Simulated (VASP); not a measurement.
# MnSb (Fm-3m) in VASP: single point with PBEsol

Aim: the single point of MnSb with PBEsol.

Everything below comes from runs of VASP 6.6.1. Logs are shortened: lines on timing, memory, paths and dates and some standing lists are left out, and cuts for length are marked.

**1. The cell of the first run**

Symmetry: Fm-3m, No. 225, cubic system. The conventional cell has a = 5.590 Å, b = 5.590 Å, c = 5.590 Å, α = 90.00°, β = 90.00°, γ = 90.00°. Within 3.7 Å of Mn (site symmetry m-3m) lie 6 Sb at 2.80 Å. Within 3.7 Å of Sb (site symmetry m-3m) lie 6 Mn at 2.80 Å.

**2. Single point, PBEsol**

INCAR

```
PREC = Accurate ; ENCUT = 500
EDIFF = 1E-6 ; ISMEAR = -1
SIGMA = 0.05 ; LREAL = F
LASPH = T ; NELM = 120
ALGO = Normal ; ISIF = 2
LWAVE = F ; LCHARG = F
GGA = PS ; NBANDS = 26
GGA_COMPAT = F
```

KPOINTS

```
regular mesh
0
Gamma
  10 10 10
```

POSCAR

```
MnSb
1.0
    0.0000000000      2.7950160000      2.7950160000
    5.5900320000      0.0000000000      5.5900320000
    2.7950160000      2.7950160000      0.0000000000
Mn Sb
2 2
Direct
    0.0000000000      0.0000000000      0.0000000000
    0.0000000000      0.5000000000      0.0000000000
    0.5000000000      0.2500000000      0.5000000000
    0.5000000000      0.7500000000      0.5000000000
```

Potentials or basis: VASP PAW PBE potentials, release 64 (Mn_pv, Sb).

Command:

```sh
cat potpaw_PBE.64/Mn_pv/POTCAR potpaw_PBE.64/Sb/POTCAR > POTCAR
mpirun -np 1 vasp_std > vasp.out
```

OUTCAR:

```text
PREC = Accurate
   ENCUT = 500
   EDIFF = 1E-6
   ISMEAR = -1
   LREAL = F
   LASPH = T
   NELM = 120
   ISIF = 2
   GGA = PS

 ion  position               nearest neighbor table
   1  0.000  0.000  0.000-   4 2.80   3 2.80   4 2.80   3 2.80   4 2.80   3 2.80
   2  0.000  0.500  0.000-   3 2.80   3 2.80   4 2.80   3 2.80   4 2.80   4 2.80
   3  0.500  0.250  0.500-   1 2.80   1 2.80   2 2.80   1 2.80   2 2.80   2 2.80
   4  0.500  0.750  0.500-   2 2.80   1 2.80   2 2.80   1 2.80   2 2.80   1 2.80

  LATTYP: Found a trigonal (rhomboedric) cell.
 ALAT       =     6.8463630229
 COS(alpha) =     0.8333333333

  Lattice vectors:

 A1 = (   2.7950160000,  -5.5900320000,   2.7950160000)
 A2 = (   5.5900320000,  -2.7950160000,   2.7950160000)
 A3 = (   2.7950160000,  -2.7950160000,   5.5900320000)

Analysis of symmetry for initial positions (statically):
=====================================================================
 Subroutine PRICEL returns following result:

  LATTYP: Found a face centered cubic cell.
 ALAT       =     5.5900320000

  Lattice vectors:

 A1 = (   0.0000000000,   2.7950160000,   2.7950160000)
 A2 = (   2.7950160000,   0.0000000000,   2.7950160000)
 A3 = (   2.7950160000,   2.7950160000,   0.0000000000)

   2 primitive cells build up your supercell.

 Routine SETGRP: Setting up the symmetry group for a
 trigonal (rhombohedral) supercell.

 Subroutine GETGRP returns: Found 12 space group operations
 (whereof 12 operations were pure point group operations)
 out of a pool of 12 trial point group operations.

The static configuration has the point symmetry D_3d.

Analysis of symmetry for dynamics (positions and initial velocities):
=====================================================================
 Subroutine PRICEL returns following result:

  LATTYP: Found a face centered cubic cell.
 ALAT       =     5.5900320000

  Lattice vectors:

 A1 = (   0.0000000000,   2.7950160000,   2.7950160000)
 A2 = (   2.7950160000,   0.0000000000,   2.7950160000)
 A3 = (   2.7950160000,   2.7950160000,   0.0000000000)

   2 primitive cells build up your supercell.

 Routine SETGRP: Setting up the symmetry group for a
[... 98 lines left out ...]
   ISTART =      0    job   : 0-new  1-cont  2-samecut
   ICHARG =      2    charge: 1-file 2-atom 10-const
   ISPIN  =      1    spin polarized calculation?
   LNONCOLLINEAR =      F non collinear calculations
   LSORBIT =      F    spin-orbit coupling
   LASPH  =      T    aspherical Exc in radial PAW
   ENCUT  =  500.0 eV  36.75 Ry    6.06 a.u.   7.21 14.41  7.21*2*pi/ulx,y,z
   NELM   =    120;   NELMIN=  2; NELMDL= -5     # of ELM steps
   EDIFF  = 0.1E-05   stopping-criterion for ELM
   LREAL  =      F    real-space projection
   EDIFFG = 0.1E-04   stopping-criterion for IOM
   NSW    =      0    number of steps for IOM
   IBRION =     -1    ionic relax: 0-MD 1-quasi-New 2-CG
   NFREE  =      0    steps in history (QN), initial steepest desc. (CG)
   ISIF   =      2    stress and relaxation
   ISYM   =      2    0-nonsym 1-usesym 2-fastsym
   POTIM  = 0.5000    time-step for ionic-motion
   TEBEG  =    0.0;   TEEND  =   0.0 temperature during run
   PSTRESS=    0.0 pullay stress
   NELECT =      36.0000    total number of electrons
   NUPDOWN=      -1.0000    fix difference up-down
   EMIN   =  10.00;   EMAX   =-10.00  energy-range for DOS
   EFERMI =   0.00;   METHOD = LEGACY
   ISMEAR =    -1;   SIGMA  =   0.05  broadening in eV -4-tet -1-fermi 0-gaus
   EFERMI_NEDOS =   21; number of points for ismear=-14 and -15
   IALGO  =     38    algorithm
   IMIX   =      4    mixing-type and parameters
     AMIX     =   0.40;   BMIX     =  1.00
     AMIX_MAG =   1.60;   BMIX_MAG =  1.00
  volume/ion in A,a.u.               =      21.83       147.35
  Fermi-wavevector in a.u.,A,eV,Ry     =   1.218348  2.302344 20.196106  1.484372
  Thomas-Fermi vector in A             =   2.353638
   LORBIT       =      0    0 simple, 1 ext, 2 COOP (PROOUT), +10 PAW based schemes
   GGA     = PS    functional components
   LHFCALC =     F    Hartree Fock is set to
   AEXX    =    0.0000 exact exchange contribution
   IVDW    =     0    specifies the selected vdW correction
   LEPSILON=     F    determine dielectric tensor
   LRPA    =     F    only Hartree local field effects (RPA)
 non-spin polarized calculation
  energy-cutoff  :      500.00
  volume of cell :       87.34
 maximum number of plane-waves:      2235
 NGX is ok and might be reduce to    30

 number of electron      35.9999974 magnetization

 Free energy of the ion-electron system (eV)
  ---------------------------------------------------
  ext. energy  EPLUGINS =         0.00000000
  ---------------------------------------------------
  free energy    TOTEN  =       -24.60244342 eV

  energy without entropy =      -24.48398475  energy(sigma->0) =      -24.54321409

 E-fermi :   6.9713     XC(G=0): -10.7436

 val. band max:        6.9615679658   @ k =   0.5000   0.4000   0.1000
 cond. band min:       6.9715178219   @ k =   0.4000   0.1000   0.0000
 fundamental gap:      0.0099498561
 Fermi energy:         6.9713332595

 k-point     1 :       0.0000    0.0000    0.0000
  band No.  band energies     occupation
      1     -40.4297      2.00000
      2     -40.4257      2.00000
      3     -40.4254      2.00000
      4     -40.4254      2.00000
      5     -40.4253      2.00000
      6     -40.4252      2.00000
[... 685 lines left out ...]
     25      10.6883      0.00000
     26      12.3280      0.00000

 [... further k-points ...]

------------------------ aborting loop because EDIFF is reached ----------------------------------------

  FORCE on cell =-STRESS in cart. coord.  units (eV):
  Direction    XX          YY          ZZ          XY          YZ          ZX
  --------------------------------------------------------------------------------------
  -------------------------------------------------------------------------------------
  Total       -9.6133944     -9.6133944     -9.6133944      0.0014377      0.0014377     -0.0014377
  in kB     -176.3495911   -176.3495911   -176.3495911      0.0263738      0.0263738     -0.0263738
  external PRESSURE =    -176.3495911 kB  Pullay stress =       0.0000000 kB

 VOLUME and BASIS-vectors are now :
 -----------------------------------------------------------------------------
  energy-cutoff  :      500.00
  volume of cell :       87.34
      direct lattice vectors                 reciprocal lattice vectors
     0.000000000  2.795016000  2.795016000    -0.178889853  0.178889853  0.178889853
     5.590032000  0.000000000  5.590032000     0.089444926 -0.089444926  0.089444926
     2.795016000  2.795016000  0.000000000     0.178889853  0.178889853 -0.178889853

 POSITION                                       TOTAL-FORCE (eV/Angst)
 -----------------------------------------------------------------------------------
      0.00000      0.00000      0.00000        -0.000000     -0.000000      0.000000
      2.79502      0.00000      2.79502         0.000000      0.000000     -0.000000
      2.79502      2.79502      2.79502        -0.000000     -0.000000     -0.000000
      5.59003      2.79502      5.59003         0.000000     -0.000000      0.000000
 -----------------------------------------------------------------------------------
    total drift:                                0.000000      0.000000      0.000000

  FREE ENERGIE OF THE ION-ELECTRON SYSTEM (eV)
  ---------------------------------------------------
  free  energy   TOTEN  =       -24.6024434238 eV

  energy  without entropy=      -24.4839847503  energy(sigma->0) =      -24.54321409
```

stdout:

```text
POSCAR found type information on POSCAR MnSb
 POSCAR found :  2 types and       4 ions
 scaLAPACK will be used
 -----------------------------------------------------------------------------
|                                                                             |
|                                                                             |
|     You enforced a specific xc type in the INCAR file but a different       |
|     I HOPE YOU KNOW WHAT YOU ARE DOING!                                     |
|                                                                             |
 -----------------------------------------------------------------------------

 LDA part: xc-table for (Slater+PW92), standard interpolation
 POSCAR, INCAR and KPOINTS ok, starting setup
 FFT: planning ... GRIDC
 FFT: planning ... GRID_SOFT
 FFT: planning ... GRID
 WAVECAR not read
 entering main loop
```

Wall time 4.1 min (1 thread of Intel Xeon (Emerald Rapids), shared host); peak memory 0.37 GiB.

Results:

```
Free energy            : -24.6024 eV
Pressure               : -17.6 GPa
Band gap on the k mesh : zero (bands 18 and 19 overlap by 0.01 eV)
```

Caveat: the cell stands under tension; the PAW data sets were made with another functional, which shifts forces and pressure a little; spin-orbit coupling is left out, which moves the levels of the heavy elements; the run has no spin polarisation.
